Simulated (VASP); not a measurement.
# SiW30 (a cell with a defect) in VASP: a series of runs

The runs below take SiW30 (a cell with a defect) through single point, with PBE.

Program: VASP 6.6.1. These are calculated values, not measurements. Logs are shortened: lines on timing, memory, paths and dates and some standing lists are left out, and cuts for length are marked.

## (1) The cell of the first run

The cell holds a defect, 31 atoms: a = 9.006 Å, b = 9.006 Å, c = 9.006 Å, α = 60.00°, β = 60.00°, γ = 60.00°.

## (2) Single point, PBE

INCAR reads:

```
SYSTEM = SiW30
PREC     = Accurate       ! precision mode
ENCUT    = 400            ! plane-wave cutoff, eV
EDIFF    = 1E-6           ! SCF threshold, eV
ISMEAR   = 1              ! smearing method
SIGMA    = 0.1            ! smearing width, eV
LREAL    = Auto         
LASPH    = .TRUE.         ! aspherical terms in the spheres
NELM     = 120            ! most SCF steps
ALGO     = Normal         ! electronic algorithm
ISIF     = 2              ! what is computed and relaxed
LWAVE    = .FALSE.        ! write WAVECAR
LCHARG   = .FALSE.        ! write CHGCAR
GGA      = PE             ! functional
NBANDS   = 233            ! bands
GGA_COMPAT= .FALSE.
```

KPOINTS reads:

```
regular mesh
0
G
  1 1 1
  0 0 0
```

POSCAR reads:

```
SiW30
1.0
    0.0000000000      6.3684112200      6.3684112200
    6.3684112200      0.0000000000      6.3684112200
    6.3684112200      6.3684112200      0.0000000000
W Si
30 1
Direct
    0.0007303251      0.0004695497      0.0018276263
    0.1217044278      0.1216309110      0.1228796306
    0.2470147833      0.2470591031      0.2482404381
   -0.0007994433     -0.0008440777      0.5023858784
    0.1234229005      0.1234468726      0.6302490897
    0.2532472178      0.2536860002      0.7468998920
    0.3783989545      0.3781378081      0.8648440748
   -0.0008814753      0.5012788970      0.0003202863
    0.1234249668      0.6290252936      0.1246481699
    0.2534410836      0.7456658674      0.2548550584
    0.3783926622      0.8635767086      0.3795028490
    0.0034858312      0.5002790814      0.5014807350
    0.1321342182      0.6250582367      0.6262076361
    0.2550078037      0.7485049754      0.7496818250
    0.3691686508      0.8765283003      0.8779105710
    0.5010649048     -0.0007664409      0.0004717359
    0.6290217174      0.1234650438      0.1246587230
    0.7457037415      0.2535286486      0.2544978144
    0.8636978466      0.3781250657      0.3794846193
    0.5003595714      0.0030355513      0.5015892107
    0.6248705290      0.1323682635      0.6261370604
    0.7486261568      0.2547418562      0.7498681739
    0.8767712308      0.3689983211      0.8778642110
    0.5003021622      0.5003121424      0.0045086108
    0.6249016961      0.6250264698      0.1334592201
    0.7485153786      0.7486063544      0.2560960183
    0.8767940765      0.8765281050      0.3702980506
    0.6228560238      0.6223679233      0.6238466262
    0.7510592431      0.7510903416      0.7522938674
    0.8776367687      0.8778340281      0.8789465559
    0.3634008256      0.3622008017      0.3640893290
```

Potentials or basis: VASP PAW PBE potentials, release 64 (W_sv, Si).

Started as:

```bash
$ cat potpaw_PBE.64/W_sv/POTCAR potpaw_PBE.64/Si/POTCAR > POTCAR
$ mpirun -np 1 vasp_gam > vasp.out
```

OUTCAR:

```text
SYSTEM = SiW30
   PREC = Accurate
   ENCUT = 400
   EDIFF = 1E-6
   ISMEAR = 1
   LREAL = Auto
   LASPH = .TRUE.
   NELM = 120
   ISIF = 2
   GGA = PE

 ion  position               nearest neighbor table
   1  0.001  0.000  0.002-   2 2.67  15 2.71  27 2.71  23 2.71  30 2.71   9 2.73   5 2.73  17 2.73
                            22 3.21  26 3.21  14 3.21  18 3.22   6 3.22  10 3.22
   2  0.122  0.122  0.123-   1 2.67   3 2.77  10 2.77   6 2.77  18 2.77  16 2.79   4 2.79   8 2.79
                            23 3.12  27 3.12  15 3.12  19 3.27   7 3.27  11 3.27
   3  0.247  0.247  0.248-  31 2.55   2 2.77   9 2.81  17 2.81   5 2.81  19 2.82   7 2.82  11 2.82
                            16 3.16   4 3.16   8 3.16  12 3.23  24 3.23  20 3.23
   4  0.999  0.999  0.502-  13 2.75  21 2.75   5 2.77  30 2.77  27 2.77  19 2.79  11 2.79   2 2.79
                             3 3.16  29 3.16  10 3.19  18 3.19  22 3.20  14 3.20
   5  0.123  0.123  0.630-   1 2.73  22 2.76  14 2.76   4 2.77   6 2.77  12 2.77  20 2.77   3 2.81
                            31 3.06  30 3.13  23 3.14  15 3.14  19 3.25  11 3.25
   6  0.253  0.254  0.747-   7 2.70  13 2.73  21 2.73   2 2.77  23 2.77   5 2.77  15 2.77  31 2.83
                            12 3.15  20 3.16   8 3.19  16 3.19   1 3.22
   7  0.378  0.378  0.865-   6 2.70  22 2.72  14 2.72  16 2.79   8 2.79   3 2.82  24 2.82  21 3.09
                            13 3.09  28 3.11  17 3.25   9 3.25   2 3.27
   8  0.999  0.501  0.000-  13 2.75  25 2.75   9 2.77  30 2.77  23 2.77  19 2.79   7 2.79   2 2.79
                             3 3.16  29 3.16   6 3.19  18 3.19  26 3.20  14 3.20
   9  0.123  0.629  0.125-   1 2.73  26 2.76  14 2.76   8 2.77  12 2.77  24 2.77  10 2.77   3 2.81
[... 29 lines left out ...]
  24  0.500  0.500  0.005-  31 2.66  15 2.77  23 2.77  17 2.77   9 2.77  25 2.78  28 2.80   7 2.82
                            18 3.15  10 3.16  14 3.19  22 3.19  29 3.19   3 3.23
  25  0.625  0.625  0.133-  26 2.72  10 2.73  18 2.73  16 2.75   8 2.75  24 2.78  29 2.80  11 3.09
                            19 3.09  30 3.22  15 3.26  23 3.26
  26  0.749  0.749  0.256-  28 2.70  25 2.72  11 2.72  27 2.72  19 2.73  17 2.76   9 2.76  30 2.77
                            20 3.18  12 3.19  16 3.20   8 3.20   1 3.21
  27  0.877  0.877  0.370-   1 2.71  26 2.72  12 2.77  20 2.77  10 2.77  18 2.77   4 2.77  29 2.81
                             2 3.12   9 3.14  17 3.14  28 3.24  13 3.26  21 3.26
  28  0.623  0.622  0.624-  22 2.70  26 2.70  14 2.71  12 2.80  24 2.80  20 2.80  29 2.83  19 3.11
                             7 3.11  11 3.11  23 3.23  27 3.24  15 3.24
  29  0.751  0.751  0.752-  30 2.79  13 2.80  25 2.80  21 2.80  15 2.81  27 2.81  23 2.81  28 2.83
                             8 3.16   4 3.16  16 3.16  20 3.19  24 3.19  12 3.19
  30  0.878  0.878  0.879-   1 2.71   8 2.77   4 2.77  16 2.77  22 2.77  26 2.77  14 2.78  29 2.79
                            17 3.13   5 3.13   9 3.13  13 3.22  25 3.22  21 3.22
  31  0.363  0.362  0.364-   3 2.55  20 2.66  24 2.66  12 2.66  18 2.83   6 2.83  10 2.83  17 3.05
                             5 3.06   9 3.06

  LATTYP: Found a face centered cubic cell.
 ALAT       =    12.7368224400

  Lattice vectors:

 A1 = (   0.0000000000,   6.3684112200,   6.3684112200)
 A2 = (   6.3684112200,   0.0000000000,   6.3684112200)
 A3 = (   6.3684112200,   6.3684112200,   0.0000000000)

Analysis of symmetry for initial positions (statically):
=====================================================================
 Subroutine PRICEL returns:
 Original cell was already a primitive cell.

 Routine SETGRP: Setting up the symmetry group for a
 face centered cubic supercell.

 Subroutine GETGRP returns: Found  1 space group operations
 (whereof  1 operations were pure point group operations)
 out of a pool of 48 trial point group operations.

The static configuration has the point symmetry C_1 .

Analysis of symmetry for dynamics (positions and initial velocities):
=====================================================================
 Subroutine PRICEL returns:
 Original cell was already a primitive cell.

 Routine SETGRP: Setting up the symmetry group for a
 face centered cubic supercell.

 Subroutine GETGRP returns: Found  1 space group operations
 (whereof  1 operations were pure point group operations)
 out of a pool of 48 trial point group operations.

The dynamic configuration has the point symmetry C_1 .

 Subroutine INISYM returns: Found  1 space group operations
 (whereof  1 operations are pure point group operations),
 and found     1 'primitive' translations

----------------------------------------------------------------------------------------

                                     Primitive cell

  volume of cell :     516.5630

  direct lattice vectors                    reciprocal lattice vectors
[... 76 lines left out ...]
 KPOINTS: regular mesh

Automatic generation of k-mesh.
 Grid dimensions read from file:
 generate k-points for:    1    1    1

 Generating k-lattice:

  Cartesian coordinates                     Fractional coordinates (reciprocal lattice)
    -0.078512518  0.078512518  0.078512518     1.000000000  0.000000000  0.000000000
     0.078512518 -0.078512518  0.078512518     0.000000000  1.000000000  0.000000000
     0.078512518  0.078512518 -0.078512518     0.000000000  0.000000000  1.000000000

  Length of vectors
     0.135987670  0.135987670  0.135987670

  Shift w.r.t. Gamma in fractional coordinates (k-lattice)
     0.000000000  0.000000000  0.000000000

 Subroutine IBZKPT returns following result:
 ===========================================

 Found      1 irreducible k-points:

 Following reciprocal coordinates:
            Coordinates               Weight
  0.000000  0.000000  0.000000      1.000000
   k-points           NKPTS =      1   k-points in BZ     NKDIM =      1   number of bands    NBANDS=    233
   number of dos      NEDOS =    301   number of ions     NIONS =     31
   total plane-waves  NPLWV = 216000
   dimension x,y,z NGX =    60 NGY =   60 NGZ =   60
   dimension x,y,z NGXF=   120 NGYF=  120 NGZF=  120
   ions per type =              30   1
   NGX,Y,Z   is equivalent  to a cutoff of  11.08, 11.08, 11.08 a.u.
   NGXF,Y,Z  is equivalent  to a cutoff of  22.15, 22.15, 22.15 a.u.
 SYSTEM =  SiW30
   PREC   = accura    normal or accurate (medium, high low for compatibility)
   ISTART =      0    job   : 0-new  1-cont  2-samecut
   ICHARG =      2    charge: 1-file 2-atom 10-const
   ISPIN  =      1    spin polarized calculation?
   LNONCOLLINEAR =      F non collinear calculations
   LSORBIT =      F    spin-orbit coupling
   LASPH  =      T    aspherical Exc in radial PAW
   ENCUT  =  400.0 eV  29.40 Ry    5.42 a.u.  14.69 14.69 14.69*2*pi/ulx,y,z
   NELM   =    120;   NELMIN=  2; NELMDL= -5     # of ELM steps
   EDIFF  = 0.1E-05   stopping-criterion for ELM
   LREAL  =      T    real-space projection
   EDIFFG = 0.1E-04   stopping-criterion for IOM
   NSW    =      0    number of steps for IOM
   IBRION =     -1    ionic relax: 0-MD 1-quasi-New 2-CG
   NFREE  =      0    steps in history (QN), initial steepest desc. (CG)
   ISIF   =      2    stress and relaxation
   ISYM   =      2    0-nonsym 1-usesym 2-fastsym
   POTIM  = 0.5000    time-step for ionic-motion
   TEBEG  =    0.0;   TEEND  =   0.0 temperature during run
   PSTRESS=    0.0 pullay stress
   NELECT =     424.0000    total number of electrons
   NUPDOWN=      -1.0000    fix difference up-down
   EMIN   =  10.00;   EMAX   =-10.00  energy-range for DOS
   EFERMI =   0.00;   METHOD = LEGACY
   ISMEAR =     1;   SIGMA  =   0.10  broadening in eV -4-tet -1-fermi 0-gaus
   EFERMI_NEDOS =   21; number of points for ismear=-14 and -15
   IALGO  =     38    algorithm
   IMIX   =      4    mixing-type and parameters
     AMIX     =   0.40;   BMIX     =  1.00
     AMIX_MAG =   1.60;   BMIX_MAG =  1.00
  volume/ion in A,a.u.               =      16.66       112.45
  Fermi-wavevector in a.u.,A,eV,Ry     =   1.532812  2.896596 31.967079  2.349514
  Thomas-Fermi vector in A             =   2.639966
   LORBIT       =      0    0 simple, 1 ext, 2 COOP (PROOUT), +10 PAW based schemes
   GGA     = PE    functional components
   LHFCALC =     F    Hartree Fock is set to
   AEXX    =    0.0000 exact exchange contribution
   IVDW    =     0    specifies the selected vdW correction
   LEPSILON=     F    determine dielectric tensor
   LRPA    =     F    only Hartree local field effects (RPA)
 non-spin polarized calculation
 Methfessel and Paxton  Order N= 1 SIGMA  =   0.10
  energy-cutoff  :      400.00
  volume of cell :      516.56
 maximum number of plane-waves:      4689
 NGX is ok and might be reduce to    60
   NGX = 29   NGY = 29   NGZ = 29

 number of electron     424.0000006 magnetization

 Free energy of the ion-electron system (eV)
  ---------------------------------------------------
  ext. energy  EPLUGINS =         0.00000000
  ---------------------------------------------------
  free energy    TOTEN  =      -397.17731276 eV

  energy without entropy =     -397.12100114  energy(sigma->0) =     -397.15854222

 E-fermi :  10.7471     XC(G=0): -13.2077

 val. band max:       10.7445522210   @ k =   0.0000   0.0000   0.0000
 cond. band min:      10.7495806998   @ k =   0.0000   0.0000   0.0000
 fundamental gap:      0.0050284789
 Fermi energy:        10.7470664897

 k-point     1 :       0.0000    0.0000    0.0000
  band No.  band energies     occupation
      1     -63.5797      2.00000
      2     -63.5119      2.00000
      3     -63.4448      2.00000
      4     -63.4195      2.00000
      5     -63.4173      2.00000
      6     -63.4092      2.00000
[... 216 lines left out ...]
    223      12.1960     -0.00000
    224      12.3294     -0.00000
 [bands above 224 left out]

------------------------ aborting loop because EDIFF is reached ----------------------------------------

  FORCE on cell =-STRESS in cart. coord.  units (eV):
  Direction    XX          YY          ZZ          XY          YZ          ZX
  --------------------------------------------------------------------------------------
  -------------------------------------------------------------------------------------
  Total      -41.1594699    -41.1298910    -41.1384445      1.3390362      1.2235915      1.4907220
  in kB     -127.6606535   -127.5689111   -127.5954409      4.1531689      3.7951045      4.6236394
  external PRESSURE =    -127.6083352 kB  Pullay stress =       0.0000000 kB

 VOLUME and BASIS-vectors are now :
 -----------------------------------------------------------------------------
  energy-cutoff  :      400.00
  volume of cell :      516.56
      direct lattice vectors                 reciprocal lattice vectors
     0.000000000  6.368411220  6.368411220    -0.078512518  0.078512518  0.078512518
     6.368411220  0.000000000  6.368411220     0.078512518 -0.078512518  0.078512518
     6.368411220  6.368411220  0.000000000     0.078512518  0.078512518 -0.078512518

 POSITION                                       TOTAL-FORCE (eV/Angst)
 -----------------------------------------------------------------------------------
      0.01463      0.01629      0.00764        -0.004462     -0.006742     -0.005282
      1.55714      1.55761      1.54966         0.009193      0.010135      0.007556
      3.15427      3.15399      3.14647         0.004289      0.007454      0.005595
      9.56244      9.56272     12.72636         0.002693      0.002860      0.004900
      4.79985      4.79969      1.57217        -0.008178     -0.005902      0.003120
      6.37214      6.36935      3.22836        -0.014229     -0.010543      0.011459
[... 23 lines left out ...]
     11.18790     11.18664     11.17956        -0.003771     -0.003579     -0.002829
      4.62531      4.63296      4.62093         0.008346      0.005889      0.007509
 -----------------------------------------------------------------------------------
    total drift:                               -0.002221     -0.008152     -0.000428

  FREE ENERGIE OF THE ION-ELECTRON SYSTEM (eV)
  ---------------------------------------------------
  free  energy   TOTEN  =      -397.1773127568 eV

  energy  without entropy=     -397.1210011354  energy(sigma->0) =     -397.15854222
```

Wall time 9.8 min (1 thread of Intel Xeon 8259CL, shared host); peak memory 0.49 GiB.

What came out:

```
Free energy   : -397.1773 eV
Pressure      : -12.8 GPa
Largest force : 0.022 eV/Å
```

Forces on the atoms (eV/Å):
```
W   -0.004 -0.007 -0.005
W    0.009  0.010  0.008
W    0.004  0.007  0.006
W    0.003  0.003  0.005
W   -0.008 -0.006  0.003
W   -0.014 -0.011  0.011
W   -0.001 -0.003  0.005
W    0.003  0.005  0.002
W   -0.007 -0.001 -0.006
W   -0.014  0.010 -0.014
W   -0.002  0.006 -0.004
W   -0.004  0.003  0.003
W   -0.008  0.005  0.006
W    0.005 -0.002 -0.002
W    0.000  0.003  0.006
W    0.003  0.003  0.004
W    0.000 -0.007 -0.008
W    0.011 -0.012 -0.015
W    0.007 -0.002 -0.002
W    0.001 -0.005  0.003
W    0.004 -0.009  0.005
W   -0.002  0.003 -0.001
W    0.005 -0.002  0.004
W    0.004  0.005 -0.003
W    0.007  0.007 -0.008
W   -0.002  0.001  0.003
W    0.005  0.004 -0.002
W   -0.005 -0.008 -0.006
W   -0.004 -0.003 -0.002
W   -0.004 -0.004 -0.003
Si   0.008  0.006  0.008
```

Levels at points of the mesh, in eV from the Fermi level:
```csv
k point,band 208,band 209,band 210,band 211,band 212,band 213,band 214,band 215,band 216,band 217
"(0.00, 0.00, 0.00)",-0.51,-0.51,-0.51,-0.50,0.00,0.00,0.39,0.39,0.47,0.55
```

Caveat: the k points lie up to 0.85 Å⁻¹ apart; spin-orbit coupling is left out, which moves the levels of the heavy elements.

## (3) Single point, PBE

INCAR reads:

```
PREC = Accurate
ENCUT = 400
EDIFF = 1E-6
ISMEAR = 1
SIGMA = 0.1
LREAL = Auto
LASPH = True
NELM = 120
ALGO = Normal
ISIF = 2
LWAVE = False
LCHARG = False
GGA = PE
NBANDS = 233
GGA_COMPAT = False
```

KPOINTS reads:

```
Automatic mesh
0
Gamma
  1 1 1
```

POSCAR reads:

```
SiW30
1.0
    0.0000000000      6.3684112200      6.3684112200
    6.3684112200      0.0000000000      6.3684112200
    6.3684112200      6.3684112200      0.0000000000
W Si
30 1
Direct
   -0.0028948809     -0.0030595652     -0.0028300630
    0.1236588067      0.1235640454      0.1239284005
    0.2518532045      0.2519344792      0.2526575543
   -0.0021089269     -0.0021264784      0.5061342777
    0.1260641342      0.1259543151      0.6203049526
    0.2498821720      0.2497514096      0.7425738006
    0.3743543506      0.3742612138      0.8720083972
   -0.0021220181      0.5056327537     -0.0015843940
    0.1261836530      0.6197545475      0.1264141005
    0.2498334826      0.7423675486      0.2499839287
    0.3744310572      0.8712685788      0.3747062237
    0.0111098686      0.4962716578      0.4968233534
    0.1290945342      0.6213345642      0.6214198725
    0.2456771713      0.7512169049      0.7515871551
    0.3736333734      0.8753682868      0.8757741260
    0.5056610252     -0.0021362968     -0.0015845672
    0.6197828926      0.1261191353      0.1264604174
    0.7425536672      0.2496709203      0.2499616347
    0.8711913291      0.3743697754      0.3747426538
    0.4962865452      0.0110811893      0.4967970673
    0.6214514576      0.1290139785      0.6213114596
    0.7513242052      0.2455696567      0.7515931486
    0.8754904661      0.3734798575      0.8758204621
    0.4962688690      0.4962358241      0.0115652332
    0.6212252719      0.6210007469      0.1294160956
    0.7513411579      0.7512410691      0.2459313490
    0.8755926839      0.8755108208      0.3737261818
    0.6276769491      0.6275903956      0.6279559919
    0.7529602007      0.7529144526      0.7533606803
    0.8740152113      0.8739977179      0.8745360823
    0.5113315823      0.5116718428      0.5129403227
```

Potentials or basis: VASP PAW PBE potentials, release 64 (W_sv, Si).

Started as:

```bash
$ cat potpaw_PBE.64/W_sv/POTCAR potpaw_PBE.64/Si/POTCAR > POTCAR
$ mpirun -np 1 vasp_gam > vasp.out
```

Run time: 9.5 min. Hardware: 1 thread of Intel Xeon 8259CL, shared host; peak memory 0.49 GiB.

It converged, with:

| Item | Value |
| --- | --- |
| Free energy | -397.1778 eV |
| Pressure | -12.8 GPa |
| Largest force | 0.018 eV/Å |

Forces on the atoms (eV/Å):
```
W    0.001  0.002  0.000
W    0.001  0.001  0.002
W    0.005  0.007  0.007
W   -0.007 -0.007  0.011
W    0.000  0.000  0.000
W   -0.004 -0.004  0.004
W   -0.003 -0.003  0.001
W   -0.008  0.010 -0.009
W    0.001 -0.001  0.000
W   -0.003  0.004 -0.004
W   -0.002  0.002 -0.002
W    0.003  0.000  0.002
W   -0.002  0.007  0.005
W   -0.011  0.005  0.005
W   -0.005  0.001  0.003
W    0.009 -0.008 -0.008
W    0.000  0.000  0.000
W    0.004 -0.005 -0.005
W    0.002 -0.002 -0.002
W    0.000  0.003  0.000
W    0.008 -0.001  0.006
W    0.006 -0.011  0.004
W    0.001 -0.006  0.004
W    0.002  0.001  0.003
W    0.009  0.008 -0.002
W    0.004  0.004 -0.009
W    0.003  0.002 -0.006
W   -0.006 -0.005 -0.004
W   -0.002 -0.001 -0.002
W    0.005  0.005  0.007
Si  -0.012 -0.010 -0.008
```

Stress tensor (GPa, compression positive):
```
-12.77   0.46   0.40
  0.46 -12.77   0.38
  0.40   0.38 -12.77
```

Levels at points of the mesh, in eV from the Fermi level:
| k point | band 208 | band 209 | band 210 | band 211 | band 212 | band 213 | band 214 | band 215 | band 216 | band 217 |
| --- | --- | --- | --- | --- | --- | --- | --- | --- | --- | --- |
| (0.00, 0.00, 0.00) | -0.51 | -0.51 | -0.51 | -0.50 | 0.00 | 0.00 | 0.39 | 0.39 | 0.47 | 0.55 |

Caveat: the k points lie up to 0.85 Å⁻¹ apart; spin-orbit coupling is left out, which moves the levels of the heavy elements.
